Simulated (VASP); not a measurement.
# NaI2 in VASP: notebook

The runs below take NaI2 through single point, with PBE.

All numbers are computed with VASP 6.6.1; they aren't measurements. Logs are shortened: lines on timing, memory, paths and dates and some standing lists are left out, and cuts for length are marked.

## 1. The cell of the first run

The cell holds a sheet with vacuum, 3 atoms: a = 3.485 Å, b = 3.485 Å, c = 18.000 Å, α = 90.00°, β = 90.00°, γ = 90.00°.

The cell was generated, and may not be a known phase.

## 2. Single point, PBE

INCAR reads:

```
ALGO = Normal
DIPOL = 0.5 0.5 0.500
EDIFF = 1E-7
ENCUT = 520
GGA = PE
IDIPOL = 3
ISIF = 2
ISMEAR = 0
LASPH = True
LCHARG = False
LDIPOL = True
LREAL = False
LWAVE = False
NBANDS = 18
NELM = 80
PREC = Accurate
SIGMA = 0.1
```

KPOINTS reads:

```
k-points
0
Gamma
  6 6 1
```

POSCAR reads:

```
NaI2
1.0
    3.4847864700      0.0000000000      0.0000000000
    0.0000000000      3.4847864700      0.0000000000
    0.0000000000      0.0000000000     18.0000000000
Na I
1 2
Direct
    0.0000000000      0.0000000000      0.5000000000
    0.5000000000      0.5000000000      0.5941069800
    0.5000000000      0.5000000000      0.4058930200
```

Potentials or basis: VASP PAW PBE potentials, release 64 (Na_pv, I).

Command:

```console
$ cat potpaw_PBE.64/Na_pv/POTCAR potpaw_PBE.64/I/POTCAR > POTCAR
$ mpirun -np 1 vasp_std > vasp.out
```

OUTCAR:

```text
EDIFF = 1E-7
   ENCUT = 520
   GGA = PE
   ISIF = 2
   ISMEAR = 0
   LASPH = True
   LREAL = False
   NELM = 80
   PREC = Accurate

 ion  position               nearest neighbor table
   1  0.000  0.000  0.500-   2 2.99   3 2.99   2 2.99   3 2.99   2 2.99   3 2.99   2 2.99   3 2.99

   2  0.500  0.500  0.594-   1 2.99   1 2.99   1 2.99   1 2.99   3 3.39
   3  0.500  0.500  0.406-   1 2.99   1 2.99   1 2.99   1 2.99   2 3.39

  LATTYP: Found a simple tetragonal cell.
 ALAT       =     3.4847864700
 C/A-ratio  =     5.1653093109

  Lattice vectors:

 A1 = (   3.4847864700,   0.0000000000,   0.0000000000)
 A2 = (   0.0000000000,   3.4847864700,   0.0000000000)
 A3 = (   0.0000000000,   0.0000000000,  18.0000000000)

Analysis of symmetry for initial positions (statically):
=====================================================================
 Subroutine PRICEL returns:
 Original cell was already a primitive cell.

 Routine SETGRP: Setting up the symmetry group for a
 simple tetragonal supercell.

 Subroutine GETGRP returns: Found 16 space group operations
 (whereof 16 operations were pure point group operations)
 out of a pool of 16 trial point group operations.

The static configuration has the point symmetry D_4h.

Analysis of symmetry for dynamics (positions and initial velocities):
=====================================================================
 Subroutine PRICEL returns:
 Original cell was already a primitive cell.

 Routine SETGRP: Setting up the symmetry group for a
 simple tetragonal supercell.

 Subroutine GETGRP returns: Found 16 space group operations
 (whereof 16 operations were pure point group operations)
 out of a pool of 16 trial point group operations.

The dynamic configuration has the point symmetry D_4h.

 Subroutine INISYM returns: Found 16 space group operations
 (whereof 16 operations are pure point group operations),
 and found     1 'primitive' translations

----------------------------------------------------------------------------------------

                                     Primitive cell

  volume of cell :     218.5873

  direct lattice vectors                    reciprocal lattice vectors
     3.484786470  0.000000000  0.000000000     0.286961628  0.000000000  0.000000000
     0.000000000  3.484786470  0.000000000     0.000000000  0.286961628  0.000000000
     0.000000000  0.000000000 18.000000000     0.000000000  0.000000000  0.055555556
[... 75 lines left out ...]
   IBRION =     -1    ionic relax: 0-MD 1-quasi-New 2-CG
   NFREE  =      0    steps in history (QN), initial steepest desc. (CG)
   ISIF   =      2    stress and relaxation
   ISYM   =      2    0-nonsym 1-usesym 2-fastsym
   POTIM  = 0.5000    time-step for ionic-motion
   TEBEG  =    0.0;   TEEND  =   0.0 temperature during run
   PSTRESS=    0.0 pullay stress
   NELECT =      21.0000    total number of electrons
   NUPDOWN=      -1.0000    fix difference up-down
   EMIN   =  10.00;   EMAX   =-10.00  energy-range for DOS
   EFERMI =   0.00;   METHOD = LEGACY
   ISMEAR =     0;   SIGMA  =   0.10  broadening in eV -4-tet -1-fermi 0-gaus
   EFERMI_NEDOS =   21; number of points for ismear=-14 and -15
   IALGO  =     38    algorithm
   IMIX   =      4    mixing-type and parameters
     AMIX     =   0.40;   BMIX     =  1.00
     AMIX_MAG =   1.60;   BMIX_MAG =  1.00
  volume/ion in A,a.u.               =      72.86       491.70
  Fermi-wavevector in a.u.,A,eV,Ry     =   0.749790  1.416898  7.648992  0.562185
  Thomas-Fermi vector in A             =   1.846391
   LORBIT       =      0    0 simple, 1 ext, 2 COOP (PROOUT), +10 PAW based schemes
   GGA     = PE    functional components
   LHFCALC =     F    Hartree Fock is set to
   AEXX    =    0.0000 exact exchange contribution
   IVDW    =     0    specifies the selected vdW correction
   LEPSILON=     F    determine dielectric tensor
   LRPA    =     F    only Hartree local field effects (RPA)
 non-spin polarized calculation
 Gauss-broadening in eV      SIGMA  =   0.10
  energy-cutoff  :      520.00
  volume of cell :      218.59
 maximum number of plane-waves:      5955
 NGX is ok and might be reduce to    28

 number of electron      20.9999993 magnetization

 dipolmoment           0.000000      0.000000     -0.000000 electrons x Angstroem

 Free energy of the ion-electron system (eV)
  ---------------------------------------------------
  ext. energy  EPLUGINS =         0.00000000
  ---------------------------------------------------
  free energy    TOTEN  =        -5.39315195 eV

  energy without entropy =       -5.38585296  energy(sigma->0) =       -5.38950245

 E-fermi :  -1.7669     XC(G=0):  -3.9901

 val. band max:       -1.9136141148   @ k =   0.5000   0.3333   0.0000
 cond. band min:      -1.6982055360   @ k =   0.0000   0.0000   0.0000
 fundamental gap:      0.2154085789
 Fermi energy:        -1.7668853613

 k-point     1 :       0.0000    0.0000    0.0000
  band No.  band energies     occupation
      1     -25.1647      2.00000
      2     -25.1460      2.00000
      3     -25.1460      2.00000
      4     -15.2090      2.00000
      5     -14.5483      2.00000
      6      -5.9289      2.00000
[... 187 lines left out ...]
      5     -12.9357      2.00000
      6      -5.6941      2.00000
[... 10 lines left out ...]
     17       6.5298      0.00000
     18       7.6377      0.00000

------------------------ aborting loop because EDIFF is reached ----------------------------------------

 vacuum level on the upper side and lower side of the slab       (xc-potential included)        -0.076        -0.076

  FORCE on cell =-STRESS in cart. coord.  units (eV):
  Direction    XX          YY          ZZ          XY          YZ          ZX
  --------------------------------------------------------------------------------------
  -------------------------------------------------------------------------------------
  Total        4.5119745      4.5119745      6.7835317      0.0000000     -0.0000000      0.0000000
  in kB       33.0713841     33.0713841     49.7211986      0.0000000     -0.0000000      0.0000000
  external PRESSURE =      38.6213223 kB  Pullay stress =       0.0000000 kB

 VOLUME and BASIS-vectors are now :
 -----------------------------------------------------------------------------
  energy-cutoff  :      520.00
  volume of cell :      218.59
      direct lattice vectors                 reciprocal lattice vectors
     3.484786470  0.000000000  0.000000000     0.286961628  0.000000000  0.000000000
     0.000000000  3.484786470  0.000000000     0.000000000  0.286961628  0.000000000
     0.000000000  0.000000000 18.000000000     0.000000000  0.000000000  0.055555556

 POSITION                                       TOTAL-FORCE (eV/Angst)
 -----------------------------------------------------------------------------------
      0.00000      0.00000      9.00000         0.000000     -0.000000     -0.000000
      1.74239      1.74239     10.69393        -0.000000      0.000000      2.002638
      1.74239      1.74239      7.30607         0.000000      0.000000     -2.002638
 -----------------------------------------------------------------------------------
    total drift:                               -0.000000     -0.000000     -0.000000

  FREE ENERGIE OF THE ION-ELECTRON SYSTEM (eV)
  ---------------------------------------------------
  free  energy   TOTEN  =        -5.3931519504 eV

  energy  without entropy=       -5.3858529557  energy(sigma->0) =       -5.38950245

 vacuum level on the upper side and lower side of the slab         3.893         3.893
```

OSZICAR:

```text
N       E                     dE             d eps       ncg     rms          rms(c)
DAV:   1     0.127663086261E+03    0.12766E+03   -0.87624E+03   416   0.883E+02
DAV:   2     0.819546829182E+01   -0.11947E+03   -0.11484E+03   512   0.176E+02
DAV:   3    -0.502146990097E+01   -0.13217E+02   -0.13097E+02   402   0.621E+01
[... 14 lines left out ...]
DAV:  18    -0.539314622599E+01   -0.45115E-05   -0.71421E-08   376   0.118E-03    0.127E-03
DAV:  19    -0.539315106903E+01   -0.48430E-05   -0.11876E-07   322   0.107E-03    0.929E-04
DAV:  20    -0.539315171067E+01   -0.64164E-06   -0.12237E-08   322   0.472E-04    0.848E-05
DAV:  21    -0.539315189544E+01   -0.18476E-06   -0.29569E-09   322   0.178E-04    0.851E-05
DAV:  22    -0.539315195036E+01   -0.54930E-07   -0.60558E-10   322   0.852E-05
   1 F= -.53931520E+01 E0= -.53895025E+01  d E =-.729899E-02
```

stdout:

```text
POSCAR found type information on POSCAR NaI
 POSCAR found :  2 types and       3 ions
 scaLAPACK will be used
 LDA part: xc-table for (Slater+PW92), standard interpolation
 POSCAR, INCAR and KPOINTS ok, starting setup
 FFT: planning ... GRIDC
 FFT: planning ... GRID_SOFT
 FFT: planning ... GRID
 WAVECAR not read
 entering main loop
```

Run time: 32 s. Hardware: 1 thread of Intel Xeon 6975P-C (Granite Rapids), shared host; peak memory 0.32 GiB.

What came out:

```
Free energy            : -5.3932 eV
Largest force          : 2.003 eV/Å
Band gap on the k mesh : zero (an odd number of electrons rules out a gap without spin polarisation)
```

Forces in eV/Å, atoms in the order of the input:
```
Na   0.000  0.000  0.000
I    0.000  0.000  2.003
I    0.000  0.000 -2.003
```

Caveat: spin-orbit coupling is left out, which moves the levels of the heavy elements; an odd number of electrons without spin polarisation forces a metal; a magnetic or distorted state may lie lower.

## 3. Single point, PBE

This run uses another cell than the first one.

INCAR reads:

```
SYSTEM = NaI2
  ALGO = Normal
  DIPOL = 0.5 0.5 0.294
  EDIFF = 1E-7
  ENCUT = 520
  GGA = PE
  IDIPOL = 3
  ISIF = 2
  ISMEAR = 0
  LASPH = .True.
  LCHARG = .True.
  LDIPOL = .True.
  LELF = .True.
  LREAL = .False.
  LVACPOTAV = .True.
  LVHAR = .True.
  LWAVE = .False.
  NBANDS = 18
  NELM = 100
  PREC = Accurate
  SIGMA = 0.1
```

KPOINTS reads:

```
k-points
0
Gamma
  6 6 1
  0 0 0
```

POSCAR reads:

```
NaI2
1.0
    3.6705724558      0.0000000000      0.0000000000
    0.0000000000      3.6705724558      0.0000000000
    0.0000000000      0.0000000000     30.5757025600
Na I
1 2
Direct
    0.0000000000      0.0000000000      0.2943513721
    0.5000000000      0.5000000000      0.3636653906
    0.5000000000      0.5000000000      0.2250373535
```

Potentials or basis: VASP PAW PBE potentials, release 64 (Na_pv, I).

Command:

```console
$ cat potpaw_PBE.64/Na_pv/POTCAR potpaw_PBE.64/I/POTCAR > POTCAR
$ mpirun -np 1 vasp_std > vasp.out
```

OUTCAR:

```text
SYSTEM = NaI2
   EDIFF = 1E-7
   ENCUT = 520
   GGA = PE
   ISIF = 2
   ISMEAR = 0
   LASPH = .True.
   LREAL = .False.
   NELM = 100
   PREC = Accurate

 ion  position               nearest neighbor table
   1  0.000  0.000  0.294-
   2  0.500  0.500  0.364-
   3  0.500  0.500  0.225-

  LATTYP: Found a simple tetragonal cell.
 ALAT       =     3.6705724558
 C/A-ratio  =     8.3299547763

  Lattice vectors:
[... 393 lines left out ...]

  FORCE on cell =-STRESS in cart. coord.  units (eV):
  Direction    XX          YY          ZZ          XY          YZ          ZX
  --------------------------------------------------------------------------------------
  -------------------------------------------------------------------------------------
  Total        0.0327984      0.0327984     -0.0202624      0.0000000      0.0000000      0.0000000
  in kB        0.1275616      0.1275616     -0.0788055      0.0000000      0.0000000      0.0000000
  external PRESSURE =       0.0587725 kB  Pullay stress =       0.0000000 kB

 VOLUME and BASIS-vectors are now :
 -----------------------------------------------------------------------------
  energy-cutoff  :      520.00
  volume of cell :      411.95
      direct lattice vectors                 reciprocal lattice vectors
     3.670572456  0.000000000  0.000000000     0.272437069  0.000000000  0.000000000
     0.000000000  3.670572456  0.000000000     0.000000000  0.272437069  0.000000000
     0.000000000  0.000000000 30.575702560     0.000000000  0.000000000  0.032705708

 POSITION                                       TOTAL-FORCE (eV/Angst)
 -----------------------------------------------------------------------------------
      0.00000      0.00000      9.00000         0.000000      0.000000     -0.000000
      1.83529      1.83529     11.11932        -0.000000     -0.000000     -0.003878
      1.83529      1.83529      6.88068        -0.000000      0.000000      0.003878
 -----------------------------------------------------------------------------------
    total drift:                               -0.000000     -0.000000     -0.000100

  FREE ENERGIE OF THE ION-ELECTRON SYSTEM (eV)
  ---------------------------------------------------
  free  energy   TOTEN  =        -6.2650687535 eV

  energy  without entropy=       -6.2527179620  energy(sigma->0) =       -6.25889336

 vacuum level on the upper side and lower side of the slab         2.131         2.131
```

OSZICAR:

```text
N       E                     dE             d eps       ncg     rms          rms(c)
DAV:   1     0.119698559552E+03    0.11970E+03   -0.76008E+03   440   0.778E+02
DAV:   2     0.922289210542E+01   -0.11048E+03   -0.10672E+03   514   0.162E+02
DAV:   3    -0.573899717558E+01   -0.14962E+02   -0.14896E+02   400   0.567E+01
[... 16 lines left out ...]
DAV:  20    -0.626506730078E+01   -0.11335E-05   -0.11238E-08   380   0.464E-04    0.266E-04
DAV:  21    -0.626506826582E+01   -0.96504E-06   -0.11546E-08   340   0.363E-04    0.227E-04
DAV:  22    -0.626506847474E+01   -0.20892E-06    0.56577E-10   366   0.135E-04    0.261E-04
DAV:  23    -0.626506873637E+01   -0.26163E-06   -0.81200E-10   328   0.146E-04    0.109E-04
DAV:  24    -0.626506875354E+01   -0.17175E-07    0.18681E-09   388   0.477E-05
   1 F= -.62650688E+01 E0= -.62588934E+01  d E =-.123508E-01
```

stdout:

```text
POSCAR found type information on POSCAR NaI
 POSCAR found :  2 types and       3 ions
 scaLAPACK will be used
 LDA part: xc-table for (Slater+PW92), standard interpolation
 POSCAR, INCAR and KPOINTS ok, starting setup
 FFT: planning ... GRIDC
 FFT: planning ... GRID_SOFT
 FFT: planning ... GRID
 WAVECAR not read
 entering main loop
```

It took 74 s on 1 thread of Intel Xeon 6975P-C (Granite Rapids), shared host; peak memory 0.44 GiB.

Results:

| Property | Result |
| --- | --- |
| Free energy | -6.2651 eV |
| Largest force | 0.004 eV/Å |
| Band gap on the k mesh | zero (an odd number of electrons rules out a gap without spin polarisation) |
| Work function of the upper face | 5.88 eV |
| Work function of the lower face | 5.88 eV |

Forces in eV/Å, atoms in the order of the input:
```
Na   0.000  0.000  0.000
I    0.000  0.000 -0.004
I    0.000  0.000  0.004
```

Levels at points of the mesh, in eV from the Fermi level:
```tsv
k point	band 9	band 10	band 11	band 12	band 13	band 14
(0.00, 0.00, 0.00)	-0.13	-0.02	-0.02	3.72	5.22	5.67
(0.50, 0.00, 0.00)	-1.18	0.35	0.47	3.70	5.87	6.20
(0.50, 0.50, 0.00)	-2.73	-1.46	-0.58	3.76	4.54	5.24
```

Caveat: spin-orbit coupling is left out, which moves the levels of the heavy elements; an odd number of electrons without spin polarisation forces a metal; a magnetic or distorted state may lie lower.

## 4. Single point, PBE

This run uses another cell than the first one.

INCAR reads:

```
SYSTEM = NaI2
ALGO = Normal
DIPOL = 0.5 0.5 0.294
EDIFF = 1E-6
ENCUT = 520
GGA = PE
IDIPOL = 3
ISIF = 2
ISMEAR = 0
LASPH = .True.
LCHARG = .True.
LDIPOL = .True.
LELF = .True.
LREAL = .False.
LVACPOTAV = .True.
LVHAR = .True.
LWAVE = .False.
NBANDS = 18
NELM = 60
PREC = Accurate
SIGMA = 0.1
```

KPOINTS reads:

```
k-points
0
Gamma
  12 12 1
  0 0 0
```

POSCAR is that of step 3.

Command:

```console
$ cat potpaw_PBE.64/Na_pv/POTCAR potpaw_PBE.64/I/POTCAR > POTCAR
$ mpirun -np 1 vasp_std > vasp.out
```

Run time: 2.2 min. Hardware: 1 thread of Intel Xeon 6975P-C (Granite Rapids), shared host; peak memory 0.54 GiB.

Results (log left out):

| Property | Result |
| --- | --- |
| Free energy | -6.1762 eV |
| Largest force | 0.007 eV/Å |
| Band gap on the k mesh | zero (an odd number of electrons rules out a gap without spin polarisation) |

Forces on the atoms (eV/Å):
```
Na   0.000  0.000  0.000
I    0.000  0.000 -0.007
I    0.000  0.000  0.007
```

Levels at points of the mesh, in eV from the Fermi level:
```
           k point  band 7  band 8  band 9  band 10  band 11  band 12  band 13  band 14  band 15  band 16
(0.00, 0.00, 0.00)   -1.76   -0.08   -0.08     0.03     0.03     3.76     5.22     5.63     6.00     6.04
(0.50, 0.00, 0.00)   -3.36   -2.11   -1.12     0.41     0.52     3.75     5.92     6.25     7.75     7.80
(0.50, 0.50, 0.00)   -2.86   -2.67   -2.67    -1.41    -0.52     3.81     4.59     5.29     5.29     7.82
```

Caveat: spin-orbit coupling is left out, which moves the levels of the heavy elements; an odd number of electrons without spin polarisation forces a metal; a magnetic or distorted state may lie lower.

## 5. The runs side by side

```tsv
cell	k mesh	gap on the mesh (eV)	largest force (eV/Å)
a = 3.485, b = 3.485, c = 18.000 Å, 3 atoms, atomic positions A	6 × 6 × 1	none	2.00
a = 3.671, b = 3.671, c = 30.576 Å, 3 atoms, atomic positions B	6 × 6 × 1	none	-
a = 3.671, b = 3.671, c = 30.576 Å, 3 atoms, atomic positions B	12 × 12 × 1	none	0.01
```

Alike in all rows: task single point; level PBE; potentials or basis VASP PAW PBE potentials, release 64 (Na_pv, I); no spin polarisation; cutoff (eV) 520; smearing gaussian 0.1 eV.

Caveats: spin-orbit coupling is left out, which moves the levels of the heavy elements; an odd number of electrons without spin polarisation forces a metal; a magnetic or distorted state may lie lower.

Absolute energies hang on the potentials; compare differences alone.

The gap in the log of VASP goes by the Fermi energy; the results here count the filled bands.